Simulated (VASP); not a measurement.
# BaO (Fm-3m) in VASP: single point with PBE

Aim: the single point of BaO with PBE.

All numbers are computed with VASP 6.6.1; they aren't measurements. Logs are shortened: lines on timing, memory, paths and dates and some standing lists are left out, and cuts for length are marked.

## 1. The cell of the first run

The structure is cubic, space group Fm-3m (No. 225). Conventional cell: a = 5.544 Å, b = 5.544 Å, c = 5.544 Å, α = 90.00°, β = 90.00°, γ = 90.00°. Within 3.7 Å of Ba (site symmetry m-3m) lie 6 O at 2.77 Å. O (site symmetry m-3m) has 6 Ba at 2.77 Å within 3.7 Å.

## 2. Single point, PBE

File INCAR:

```
  ALGO = Normal
  EDIFF = 1E-6
  ENCUT = 600
  GGA = PE
  GGA_COMPAT = F
  ISIF = 2
  ISMEAR = 0
  LASPH = T
  LCHARG = F
  LREAL = F
  LWAVE = F
  NBANDS = 15
  NELM = 120
  PREC = Accurate
  SIGMA = 0.01
```

File KPOINTS:

```
k-points
0
Gamma
  8 8 8
```

File POSCAR:

```
BaO
1.0
    0.0000000000      2.7719426831      2.7719426831
    2.7719426831      0.0000000000      2.7719426831
    2.7719426831      2.7719426831      0.0000000000
Ba O
1 1
Direct
    0.0000000000      0.0000000000      0.0000000000
    0.5000000000      0.5000000000      0.5000000000
```

Potentials or basis: VASP PAW PBE potentials, release 64 (Ba_sv, O).

Launch:

```
$ cat potpaw_PBE.64/Ba_sv/POTCAR potpaw_PBE.64/O/POTCAR > POTCAR
$ mpirun -np 1 vasp_std > vasp.out
```

OUTCAR:

```text
EDIFF = 1E-6
   ENCUT = 600
   GGA = PE
   ISIF = 2
   ISMEAR = 0
   LASPH = T
   LREAL = F
   NELM = 120
   PREC = Accurate

 ion  position               nearest neighbor table
   1  0.000  0.000  0.000-   2 2.77   2 2.77   2 2.77   2 2.77   2 2.77   2 2.77
   2  0.500  0.500  0.500-   1 2.77   1 2.77   1 2.77   1 2.77   1 2.77   1 2.77

  LATTYP: Found a face centered cubic cell.
 ALAT       =     5.5438853662

  Lattice vectors:

 A1 = (   0.0000000000,   2.7719426831,   2.7719426831)
 A2 = (   2.7719426831,   0.0000000000,   2.7719426831)
 A3 = (   2.7719426831,   2.7719426831,   0.0000000000)

Analysis of symmetry for initial positions (statically):
=====================================================================
 Subroutine PRICEL returns:
 Original cell was already a primitive cell.

 Routine SETGRP: Setting up the symmetry group for a
 face centered cubic supercell.

 Subroutine GETGRP returns: Found 48 space group operations
 (whereof 48 operations were pure point group operations)
 out of a pool of 48 trial point group operations.

The static configuration has the point symmetry O_h .

Analysis of symmetry for dynamics (positions and initial velocities):
=====================================================================
 Subroutine PRICEL returns:
 Original cell was already a primitive cell.

 Routine SETGRP: Setting up the symmetry group for a
 face centered cubic supercell.

 Subroutine GETGRP returns: Found 48 space group operations
 (whereof 48 operations were pure point group operations)
 out of a pool of 48 trial point group operations.

The dynamic configuration has the point symmetry O_h .

 Subroutine INISYM returns: Found 48 space group operations
 (whereof 48 operations are pure point group operations),
 and found     1 'primitive' translations

----------------------------------------------------------------------------------------

                                     Primitive cell

  volume of cell :      42.5974

  direct lattice vectors                    reciprocal lattice vectors
     0.000000000  2.771942683  2.771942683    -0.180378910  0.180378910  0.180378910
     2.771942683  0.000000000  2.771942683     0.180378910 -0.180378910  0.180378910
     2.771942683  2.771942683  0.000000000     0.180378910  0.180378910 -0.180378910

  length of vectors
     3.920118937  3.920118937  3.920118937     0.312425437  0.312425437  0.312425437

  position of ions in fractional coordinates (direct lattice)
     0.000000000  0.000000000  0.000000000
     0.500000000  0.500000000  0.500000000

  ion indices of the primitive-cell ions
   primitive index   ion index
                 1           1
                 2           2

----------------------------------------------------------------------------------------

 KPOINTS: k-points

Automatic generation of k-mesh.
 Grid dimensions read from file:
 generate k-points for:    8    8    8

 Generating k-lattice:

  Cartesian coordinates                     Fractional coordinates (reciprocal lattice)
    -0.022547364  0.022547364  0.022547364     0.125000000  0.000000000  0.000000000
     0.022547364 -0.022547364  0.022547364     0.000000000  0.125000000  0.000000000
     0.022547364  0.022547364 -0.022547364     0.000000000  0.000000000  0.125000000

  Length of vectors
     0.039053180  0.039053180  0.039053180

  Shift w.r.t. Gamma in fractional coordinates (k-lattice)
     0.000000000  0.000000000  0.000000000

 Subroutine IBZKPT returns following result:
 ===========================================

 Found     29 irreducible k-points:

 Following reciprocal coordinates:
            Coordinates               Weight
  0.000000  0.000000  0.000000      1.000000
  0.125000  0.000000  0.000000      8.000000
  0.250000  0.000000  0.000000      8.000000
  0.375000  0.000000  0.000000      8.000000
  0.500000  0.000000  0.000000      4.000000
  0.125000  0.125000  0.000000      6.000000
[... 16 lines left out ...]
  0.500000  0.250000  0.125000     48.000000
 -0.375000  0.250000  0.125000     24.000000
 [... further k-points ...]
   k-points           NKPTS =     29   k-points in BZ     NKDIM =     29   number of bands    NBANDS=     15
   number of dos      NEDOS =    301   number of ions     NIONS =      2
   total plane-waves  NPLWV =  32768
   dimension x,y,z NGX =    32 NGY =   32 NGZ =   32
   dimension x,y,z NGXF=    64 NGYF=   64 NGZF=   64
   ions per type =               1   1
   NGX,Y,Z   is equivalent  to a cutoff of  13.57, 13.57, 13.57 a.u.
   NGXF,Y,Z  is equivalent  to a cutoff of  27.14, 27.14, 27.14 a.u.
 SYSTEM =  unknown system
   PREC   = accura    normal or accurate (medium, high low for compatibility)
   ISTART =      0    job   : 0-new  1-cont  2-samecut
   ICHARG =      2    charge: 1-file 2-atom 10-const
   ISPIN  =      1    spin polarized calculation?
   LNONCOLLINEAR =      F non collinear calculations
   LSORBIT =      F    spin-orbit coupling
   LASPH  =      T    aspherical Exc in radial PAW
   ENCUT  =  600.0 eV  44.10 Ry    6.64 a.u.   7.83  7.83  7.83*2*pi/ulx,y,z
   NELM   =    120;   NELMIN=  2; NELMDL= -5     # of ELM steps
   EDIFF  = 0.1E-05   stopping-criterion for ELM
   LREAL  =      F    real-space projection
   EDIFFG = 0.1E-04   stopping-criterion for IOM
   NSW    =      0    number of steps for IOM
   IBRION =     -1    ionic relax: 0-MD 1-quasi-New 2-CG
   NFREE  =      0    steps in history (QN), initial steepest desc. (CG)
   ISIF   =      2    stress and relaxation
   ISYM   =      2    0-nonsym 1-usesym 2-fastsym
   POTIM  = 0.5000    time-step for ionic-motion
   TEBEG  =    0.0;   TEEND  =   0.0 temperature during run
   PSTRESS=    0.0 pullay stress
   NELECT =      16.0000    total number of electrons
   NUPDOWN=      -1.0000    fix difference up-down
   EMIN   =  10.00;   EMAX   =-10.00  energy-range for DOS
   EFERMI =   0.00;   METHOD = LEGACY
   ISMEAR =     0;   SIGMA  =   0.01  broadening in eV -4-tet -1-fermi 0-gaus
   EFERMI_NEDOS =   21; number of points for ismear=-14 and -15
   IALGO  =     38    algorithm
   IMIX   =      4    mixing-type and parameters
     AMIX     =   0.40;   BMIX     =  1.00
     AMIX_MAG =   1.60;   BMIX_MAG =  1.00
  volume/ion in A,a.u.               =      21.30       143.73
  Fermi-wavevector in a.u.,A,eV,Ry     =   1.181192  2.232130 18.983054  1.395215
  Thomas-Fermi vector in A             =   2.317470
   LORBIT       =      0    0 simple, 1 ext, 2 COOP (PROOUT), +10 PAW based schemes
   GGA     = PE    functional components
   LHFCALC =     F    Hartree Fock is set to
   AEXX    =    0.0000 exact exchange contribution
   IVDW    =     0    specifies the selected vdW correction
   LEPSILON=     F    determine dielectric tensor
   LRPA    =     F    only Hartree local field effects (RPA)
 non-spin polarized calculation
 Gauss-broadening in eV      SIGMA  =   0.01
  energy-cutoff  :      600.00
  volume of cell :       42.60
 maximum number of plane-waves:      1433
   NGX = 15   NGY = 15   NGZ = 15

 number of electron      16.0000000 magnetization

 Free energy of the ion-electron system (eV)
  ---------------------------------------------------
  ext. energy  EPLUGINS =         0.00000000
  ---------------------------------------------------
  free energy    TOTEN  =       -11.79671133 eV

  energy without entropy =      -11.79671133  energy(sigma->0) =      -11.79671133

 E-fermi :   1.9915     XC(G=0):  -9.6074

 val. band max:        1.8574245150   @ k =   0.5000   0.5000   0.0000
 cond. band min:       3.8418861080   @ k =   0.5000   0.5000   0.0000
 fundamental gap:      1.9844615930
 Fermi energy:         1.9914759189

 k-point     1 :       0.0000    0.0000    0.0000
  band No.  band energies     occupation
      1     -24.0544      2.00000
      2     -13.1521      2.00000
      3      -8.5719      2.00000
      4      -8.5719      2.00000
      5      -8.5719      2.00000
      6       1.5221      2.00000
      7       1.5221      2.00000
      8       1.5221      2.00000
      9       5.3918      0.00000
     10       6.5421      0.00000
     11       6.5421      0.00000
     12       6.5421      0.00000
     13       8.8013      0.00000
     14       8.8013      0.00000
     15      11.8298      0.00000

 k-point     2 :       0.1250    0.0000    0.0000
  band No.  band energies     occupation
      1     -24.0187      2.00000
      2     -13.2571      2.00000
      3      -8.6078      2.00000
      4      -8.5901      2.00000
      5      -8.5901      2.00000
      6       1.1871      2.00000
      7       1.3231      2.00000
      8       1.3231      2.00000
      9       6.0235      0.00000
     10       6.4295      0.00000
     11       6.8307      0.00000
     12       6.8307      0.00000
     13       9.1978      0.00000
     14       9.1978      0.00000
     15      12.7813      0.00000

 k-point     3 :       0.2500    0.0000    0.0000
  band No.  band energies     occupation
      1     -23.9304      2.00000
      2     -13.5113      2.00000
      3      -8.6883      2.00000
      4      -8.6330      2.00000
      5      -8.6330      2.00000
      6       0.5611      2.00000
      7       0.8990      2.00000
      8       0.8990      2.00000
      9       6.3210      0.00000
     10       7.6109      0.00000
     11       7.6109      0.00000
     12       7.6237      0.00000
     13      10.1816      0.00000
     14      10.1816      0.00000
     15      14.8347      0.00000
[... 343 lines left out ...]
 k-point    23 :       0.5000    0.2500    0.1250
  band No.  band energies     occupation
      1     -23.7946      2.00000
      2     -13.6600      2.00000
      3      -9.1704      2.00000
      4      -9.0419      2.00000
      5      -8.6908      2.00000
      6       0.4326      2.00000
      7       0.6885      2.00000
      8       1.3074      2.00000
      9       5.9929      0.00000
     10       7.8392      0.00000
     11       9.2067      0.00000
     12       9.3505      0.00000
     13      11.3483      0.00000
     14      12.8031      0.00000
     15      14.6304      0.00000

 k-point    24 :      -0.3750    0.2500    0.1250
  band No.  band energies     occupation
      1     -23.7642      2.00000
      2     -13.7073      2.00000
      3      -9.1892      2.00000
      4      -9.1883      2.00000
      5      -8.6824      2.00000
      6       0.3320      2.00000
      7       0.9356      2.00000
      8       1.0018      2.00000
      9       6.7062      0.00000
     10       7.3125      0.00000
     11       9.6894      0.00000
     12       9.7057      0.00000
     13      11.9048      0.00000
     14      13.6015      0.00000
     15      13.9661      0.00000

 [... further k-points ...]
[... 5 lines left out ...]
  --------------------------------------------------------------------------------------
  -------------------------------------------------------------------------------------
  Total        0.7365474      0.7365474      0.7365474     -0.0000000      0.0000000      0.0000000
  in kB       27.7031099     27.7031099     27.7031099     -0.0000000      0.0000000      0.0000000
  external PRESSURE =      27.7031099 kB  Pullay stress =       0.0000000 kB

 VOLUME and BASIS-vectors are now :
 -----------------------------------------------------------------------------
  energy-cutoff  :      600.00
  volume of cell :       42.60
      direct lattice vectors                 reciprocal lattice vectors
     0.000000000  2.771942683  2.771942683    -0.180378910  0.180378910  0.180378910
     2.771942683  0.000000000  2.771942683     0.180378910 -0.180378910  0.180378910
     2.771942683  2.771942683  0.000000000     0.180378910  0.180378910 -0.180378910

 POSITION                                       TOTAL-FORCE (eV/Angst)
 -----------------------------------------------------------------------------------
      0.00000      0.00000      0.00000        -0.000000     -0.000000      0.000000
      2.77194      2.77194      2.77194         0.000000      0.000000     -0.000000
 -----------------------------------------------------------------------------------
    total drift:                                0.000000     -0.000000      0.000000

  FREE ENERGIE OF THE ION-ELECTRON SYSTEM (eV)
  ---------------------------------------------------
  free  energy   TOTEN  =       -11.7967113306 eV

  energy  without entropy=      -11.7967113306  energy(sigma->0) =      -11.79671133
```

It took 16 s on 1 thread of AMD EPYC 7R43 (Zen 3), shared host; peak memory 0.15 GiB.

What came out:

| Item | Value |
| --- | --- |
| Free energy | -11.7967 eV |
| Pressure | 2.8 GPa |
| Band gap on the k mesh | 1.98 eV, direct |

Levels at points of the mesh, in eV from the valence-band top:
| k point | band 6 | band 7 | band 8 | band 9 | band 10 | band 11 |
| --- | --- | --- | --- | --- | --- | --- |
| (0.00, 0.00, 0.00) | -0.34 | -0.34 | -0.34 | 3.53 | 4.68 | 4.68 |
| (0.50, 0.00, 0.00) | -1.99 | -1.46 | -1.46 | 4.92 | 7.15 | 7.15 |
| (0.50, 0.50, 0.00) | -0.15 | -0.15 | 0.00 | 1.98 | 5.96 | 8.88 |

Caveat: spin-orbit coupling is left out, which moves the levels of the heavy elements. PBE gaps usually lie below the measured ones, often by a third to a half.
